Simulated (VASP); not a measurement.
# MgO (Fm-3m) in VASP: single point with PBE0

Aim: the single point of MgO with PBE0.

Everything below comes from runs of VASP 6.6.1. Logs are shortened: lines on timing, memory, paths and dates and some standing lists are left out, and cuts for length are marked.

## (1) The cell of the first run

The structure is cubic, space group Fm-3m (No. 225). The conventional cell has a = 4.204 Å, b = 4.204 Å, c = 4.204 Å, α = 90.00°, β = 90.00°, γ = 90.00°. Mg (site symmetry m-3m) has 6 O at 2.10 Å within 2.8 Å. Within 2.8 Å of O (site symmetry m-3m) lie 6 Mg at 2.10 Å.

## (2) Single point, PBE0

The input, POSCAR:

```
MgO
1.0
    0.0000000000      2.1021674167      2.1021674167
    2.1021674167      0.0000000000      2.1021674167
    2.1021674167      2.1021674167      0.0000000000
Mg O
1 1
Direct
    0.0000000000      0.0000000000      0.0000000000
    0.5000000000      0.5000000000      0.5000000000
```

The input, INCAR.step1:

```
SYSTEM = MgO
ALGO = Normal
EDIFF = 1E-5
ENCUT = 520
GGA = PE
ISIF = 2
ISMEAR = 0
LASPH = .TRUE.
LCHARG = .FALSE.
LREAL = .FALSE.
LWAVE = .TRUE.
NBANDS = 11
NELM = 80
PREC = Accurate
SIGMA = 0.01
```

The input, INCAR.step2:

```
SYSTEM = MgO
AEXX = 0.25
ALGO = Normal
EDIFF = 1E-6
ENCUT = 520
GGA = PE
ISIF = 2
ISMEAR = 0
ISTART = 1
LASPH = .TRUE.
LCHARG = .FALSE.
LHFCALC = .TRUE.
LREAL = .FALSE.
LWAVE = .FALSE.
NBANDS = 11
NELM = 80
PREC = Accurate
PRECFOCK = Normal
SIGMA = 0.01
```

The input, KPOINTS:

```
k-points
0
G
  8 8 8
  0 0 0
```

Potentials or basis: VASP PAW PBE potentials, release 64 (Mg, O).

Command:

```sh
$ cat potpaw_PBE.64/Mg/POTCAR potpaw_PBE.64/O/POTCAR > POTCAR
$ cp INCAR.step1 INCAR
$ mpirun -np 1 vasp_std > vasp.out
$ cp INCAR.step2 INCAR
$ mpirun -np 1 vasp_std > vasp.out
```

OUTCAR:

```text
SYSTEM = MgO
   AEXX = 0.25
   EDIFF = 1E-6
   ENCUT = 520
   GGA = PE
   ISIF = 2
   ISMEAR = 0
   ISTART = 1
   LASPH = .TRUE.
   LHFCALC = .TRUE.
   LREAL = .FALSE.
   NELM = 80
   PREC = Accurate
   PRECFOCK = Normal

 ion  position               nearest neighbor table
   1  0.000  0.000  0.000-   2 2.10   2 2.10   2 2.10   2 2.10   2 2.10   2 2.10
   2  0.500  0.500  0.500-   1 2.10   1 2.10   1 2.10   1 2.10   1 2.10   1 2.10

  LATTYP: Found a face centered cubic cell.
 ALAT       =     4.2043348334

  Lattice vectors:

 A1 = (   0.0000000000,   2.1021674167,   2.1021674167)
 A2 = (   2.1021674167,   0.0000000000,   2.1021674167)
 A3 = (   2.1021674167,   2.1021674167,   0.0000000000)

Analysis of symmetry for initial positions (statically):
=====================================================================
 Subroutine PRICEL returns:
 Original cell was already a primitive cell.

 Routine SETGRP: Setting up the symmetry group for a
 face centered cubic supercell.

 Subroutine GETGRP returns: Found 48 space group operations
 (whereof 48 operations were pure point group operations)
 out of a pool of 48 trial point group operations.

The static configuration has the point symmetry O_h .

Analysis of symmetry for dynamics (positions and initial velocities):
=====================================================================
 Subroutine PRICEL returns:
 Original cell was already a primitive cell.

 Routine SETGRP: Setting up the symmetry group for a
 face centered cubic supercell.

 Subroutine GETGRP returns: Found 48 space group operations
 (whereof 48 operations were pure point group operations)
 out of a pool of 48 trial point group operations.

The dynamic configuration has the point symmetry O_h .

 Subroutine INISYM returns: Found 48 space group operations
 (whereof 48 operations are pure point group operations),
 and found     1 'primitive' translations

----------------------------------------------------------------------------------------

                                     Primitive cell

  volume of cell :      18.5794

  direct lattice vectors                    reciprocal lattice vectors
     0.000000000  2.102167417  2.102167417    -0.237849753  0.237849753  0.237849753
     2.102167417  0.000000000  2.102167417     0.237849753 -0.237849753  0.237849753
     2.102167417  2.102167417  0.000000000     0.237849753  0.237849753 -0.237849753

  length of vectors
     2.972913671  2.972913671  2.972913671     0.411967856  0.411967856  0.411967856

  position of ions in fractional coordinates (direct lattice)
     0.000000000  0.000000000  0.000000000
     0.500000000  0.500000000  0.500000000

  ion indices of the primitive-cell ions
   primitive index   ion index
                 1           1
                 2           2

----------------------------------------------------------------------------------------

 KPOINTS: k-points

Automatic generation of k-mesh.
 Grid dimensions read from file:
 generate k-points for:    8    8    8

 Generating k-lattice:

  Cartesian coordinates                     Fractional coordinates (reciprocal lattice)
    -0.029731219  0.029731219  0.029731219     0.125000000  0.000000000  0.000000000
     0.029731219 -0.029731219  0.029731219     0.000000000  0.125000000  0.000000000
     0.029731219  0.029731219 -0.029731219     0.000000000  0.000000000  0.125000000

  Length of vectors
     0.051495982  0.051495982  0.051495982

  Shift w.r.t. Gamma in fractional coordinates (k-lattice)
     0.000000000  0.000000000  0.000000000

 Subroutine IBZKPT returns following result:
 ===========================================

 Found     29 irreducible k-points:

 Following reciprocal coordinates:
            Coordinates               Weight
  0.000000  0.000000  0.000000      1.000000
  0.125000  0.000000  0.000000      8.000000
  0.250000  0.000000  0.000000      8.000000
  0.375000  0.000000  0.000000      8.000000
  0.500000  0.000000  0.000000      4.000000
  0.125000  0.125000  0.000000      6.000000
[... 16 lines left out ...]
  0.500000  0.250000  0.125000     48.000000
 -0.375000  0.250000  0.125000     24.000000
 [... further k-points ...]
   k-points           NKPTS =     29   k-points in BZ     NKDIM =    512   number of bands    NBANDS=     11
   number of dos      NEDOS =    301   number of ions     NIONS =      2
   total plane-waves  NPLWV =  13824
   dimension x,y,z NGX =    24 NGY =   24 NGZ =   24
   dimension x,y,z NGXF=    48 NGYF=   48 NGZF=   48
   ions per type =               1   1
   NGX,Y,Z   is equivalent  to a cutoff of  13.42, 13.42, 13.42 a.u.
   NGXF,Y,Z  is equivalent  to a cutoff of  26.84, 26.84, 26.84 a.u.
 SYSTEM =  MgO
   PREC   = accura    normal or accurate (medium, high low for compatibility)
   ISTART =      1    job   : 0-new  1-cont  2-samecut
   ICHARG =      0    charge: 1-file 2-atom 10-const
   ISPIN  =      1    spin polarized calculation?
   LNONCOLLINEAR =      F non collinear calculations
   LSORBIT =      F    spin-orbit coupling
   LASPH  =      T    aspherical Exc in radial PAW
   ENCUT  =  520.0 eV  38.22 Ry    6.18 a.u.   5.53  5.53  5.53*2*pi/ulx,y,z
   NELM   =     80;   NELMIN=  2; NELMDL=  0     # of ELM steps
   EDIFF  = 0.1E-05   stopping-criterion for ELM
   LREAL  =      F    real-space projection
   EDIFFG = 0.1E-04   stopping-criterion for IOM
   NSW    =      0    number of steps for IOM
   IBRION =     -1    ionic relax: 0-MD 1-quasi-New 2-CG
   NFREE  =      0    steps in history (QN), initial steepest desc. (CG)
   ISIF   =      2    stress and relaxation
   ISYM   =      3    0-nonsym 1-usesym 2-fastsym
   POTIM  = 0.5000    time-step for ionic-motion
   TEBEG  =    0.0;   TEEND  =   0.0 temperature during run
   PSTRESS=    0.0 pullay stress
   NELECT =       8.0000    total number of electrons
   NUPDOWN=      -1.0000    fix difference up-down
   EMIN   =  10.00;   EMAX   =-10.00  energy-range for DOS
   EFERMI =   0.00;   METHOD = LEGACY
   ISMEAR =     0;   SIGMA  =   0.01  broadening in eV -4-tet -1-fermi 0-gaus
   EFERMI_NEDOS =   21; number of points for ismear=-14 and -15
   IALGO  =     38    algorithm
   IMIX   =      1    mixing-type and parameters
     AMIX     =   0.40;   BMIX     =  1.00
     AMIX_MAG =   1.60;   BMIX_MAG =  1.00
  volume/ion in A,a.u.               =       9.29        62.69
  Fermi-wavevector in a.u.,A,eV,Ry     =   1.236216  2.336109 20.792816  1.528229
  Thomas-Fermi vector in A             =   2.370833
   LORBIT       =      0    0 simple, 1 ext, 2 COOP (PROOUT), +10 PAW based schemes
   GGA     = PE    functional components
   LHFCALC =     T    Hartree Fock is set to
   PRECFOCK=normal    Normal, Fast or Accurate (Low or Medium for compatibility)
   ENCUT4O =  -1.0   cutoff for four orbital integrals eV
   NKREDX  =     1    reduce k-point grid by
   NKREDY  =     1    reduce k-point grid by
   NKREDZ  =     1    reduce k-point grid by
   AEXX    =    0.2500 exact exchange contribution
   HFSCREEN=    0.0000 screening length (either q_TF or 0.3 A-1)
   HFSCREENC=   0.0000 screening length for correlation (either q_TF or 0.3 A-1)
   ENCUTFOCK=  -1.0 apply spherical cutoff to Coloumb kernel
   IVDW    =     0    specifies the selected vdW correction
   LEPSILON=     F    determine dielectric tensor
   LRPA    =     F    only Hartree local field effects (RPA)
 non-spin polarized calculation
 Gauss-broadening in eV      SIGMA  =   0.01
  energy-cutoff  :      520.00
  volume of cell :       18.58
 maximum number of plane-waves:       531
 NGX is ok and might be reduce to    24

 number of electron       8.0000004 magnetization

 Free energy of the ion-electron system (eV)
  ---------------------------------------------------
  ext. energy  EPLUGINS =         0.00000000
  ---------------------------------------------------
  free energy    TOTEN  =       -14.78758229 eV

  energy without entropy =      -14.78758229  energy(sigma->0) =      -14.78758229

 E-fermi :   1.7303     XC(G=0):  -8.7155

 val. band max:        1.5844126191   @ k =   0.0000   0.0000   0.0000
 cond. band min:       8.8293165069   @ k =   0.0000   0.0000   0.0000
 fundamental gap:      7.2449038878
 Fermi energy:         1.7303487354

 k-point     1 :       0.0000    0.0000    0.0000
  band No.  band energies     occupation
      1     -17.2914      2.00000
      2       1.5844      2.00000
      3       1.5844      2.00000
      4       1.5844      2.00000
      5       8.8293      0.00000
      6      20.1560      0.00000
      7      20.1560      0.00000
      8      20.1560      0.00000
      9      24.0669      0.00000
     10      26.0529      0.00000
     11      26.0529      0.00000

 k-point     2 :       0.1250    0.0000    0.0000
  band No.  band energies     occupation
      1     -17.1175      2.00000
      2       0.5967      2.00000
      3       1.4694      2.00000
      4       1.4694      2.00000
      5       9.7700      0.00000
      6      18.4399      0.00000
      7      20.5408      0.00000
      8      20.5408      0.00000
      9      25.0908      0.00000
     10      25.0908      0.00000
     11      26.3724      0.00000

 k-point     3 :       0.2500    0.0000    0.0000
  band No.  band energies     occupation
      1     -16.6666      2.00000
      2      -1.2529      2.00000
      3       1.2051      2.00000
      4       1.2051      2.00000
      5      11.2989      0.00000
      6      16.9502      0.00000
      7      21.0847      0.00000
      8      21.0847      0.00000
      9      24.7079      0.00000
     10      24.7079      0.00000
     11      26.6597      0.00000

 k-point     4 :       0.3750    0.0000    0.0000
  band No.  band energies     occupation
      1     -16.1591      2.00000
      2      -2.7982      2.00000
      3       0.9573      2.00000
      4       0.9573      2.00000
      5      11.9865      0.00000
      6      16.9559      0.00000
      7      20.9222      0.00000
      8      20.9222      0.00000
      9      25.8255      0.00000
     10      26.1162      0.00000
     11      26.1162      0.00000

 k-point     5 :       0.5000    0.0000    0.0000
  band No.  band energies     occupation
      1     -15.9275      2.00000
      2      -3.4009      2.00000
      3       0.8589      2.00000
      4       0.8589      2.00000
      5      12.0502      0.00000
      6      17.2997      0.00000
      7      20.7505      0.00000
      8      20.7505      0.00000
      9      25.4888      0.00000
     10      27.2595      0.00000
     11      27.2595      0.00000
[... 211 lines left out ...]
 k-point    21 :       0.5000    0.5000    0.0000
  band No.  band energies     occupation
      1     -15.6493      2.00000
      2      -2.8527      2.00000
      3       0.0967      2.00000
      4       0.0967      2.00000
      5      13.2040      0.00000
      6      14.2765      0.00000
      7      17.7862      0.00000
      8      23.8316      0.00000
      9      23.8316      0.00000
     10      30.2251      0.00000
     11      31.5808      0.00000

 k-point    22 :       0.3750    0.2500    0.1250
  band No.  band energies     occupation
      1     -16.3433      2.00000
      2      -1.6468      2.00000
      3       0.3266      2.00000
      4       0.9041      2.00000
      5      12.8249      0.00000
      6      15.7356      0.00000
      7      19.5572      0.00000
      8      22.1459      0.00000
      9      22.6483      0.00000
     10      27.0939      0.00000
     11      30.5530      0.00000

 k-point    23 :       0.5000    0.2500    0.1250
  band No.  band energies     occupation
      1     -15.9435      2.00000
      2      -2.4129      2.00000
      3      -0.2924      2.00000
      4       0.6274      2.00000
      5      13.8189      0.00000
      6      16.0656      0.00000
      7      18.3683      0.00000
      8      21.7415      0.00000
      9      24.2937      0.00000
     10      27.1065      0.00000
     11      30.7241      0.00000

 k-point    24 :      -0.3750    0.2500    0.1250
  band No.  band energies     occupation
      1     -15.7659      2.00000
      2      -2.7388      2.00000
      3      -0.5145      2.00000
      4       0.4966      2.00000
      5      13.9473      0.00000
      6      16.7702      0.00000
      7      17.9192      0.00000
      8      21.4781      0.00000
      9      25.1223      0.00000
     10      26.8044      0.00000
     11      30.8509      0.00000

 [... further k-points ...]

------------------------ aborting loop because EDIFF is reached ----------------------------------------

  FORCE on cell =-STRESS in cart. coord.  units (eV):
  Direction    XX          YY          ZZ          XY          YZ          ZX
  --------------------------------------------------------------------------------------
  -------------------------------------------------------------------------------------
  Total       -0.0729703     -0.0729703     -0.0729703      0.0000000     -0.0000000      0.0000000
  in kB       -6.2925261     -6.2925261     -6.2925261      0.0000000     -0.0000000      0.0000000
  external PRESSURE =      -6.2925261 kB  Pullay stress =       0.0000000 kB

 VOLUME and BASIS-vectors are now :
 -----------------------------------------------------------------------------
  energy-cutoff  :      520.00
  volume of cell :       18.58
      direct lattice vectors                 reciprocal lattice vectors
     0.000000000  2.102167417  2.102167417    -0.237849753  0.237849753  0.237849753
     2.102167417  0.000000000  2.102167417     0.237849753 -0.237849753  0.237849753
     2.102167417  2.102167417  0.000000000     0.237849753  0.237849753 -0.237849753

 POSITION                                       TOTAL-FORCE (eV/Angst)
 -----------------------------------------------------------------------------------
      0.00000      0.00000      0.00000         0.000000     -0.000000     -0.000000
      2.10217      2.10217      2.10217        -0.000000      0.000000      0.000000
 -----------------------------------------------------------------------------------
    total drift:                               -0.000000     -0.000000     -0.000000

  FREE ENERGIE OF THE ION-ELECTRON SYSTEM (eV)
  ---------------------------------------------------
  free  energy   TOTEN  =       -14.7875822890 eV

  energy  without entropy=      -14.7875822890  energy(sigma->0) =      -14.78758229
```

It took 22 min on 1 thread of Oxide Virtual Turin-like, shared host; peak memory 0.13 GiB.

What came out:

```
Free energy            : -14.7876 eV
Pressure               : -0.6 GPa
Band gap on the k mesh : 7.24 eV
```

Caveat: the PAW data sets were made with another functional, which shifts forces and pressure a little.
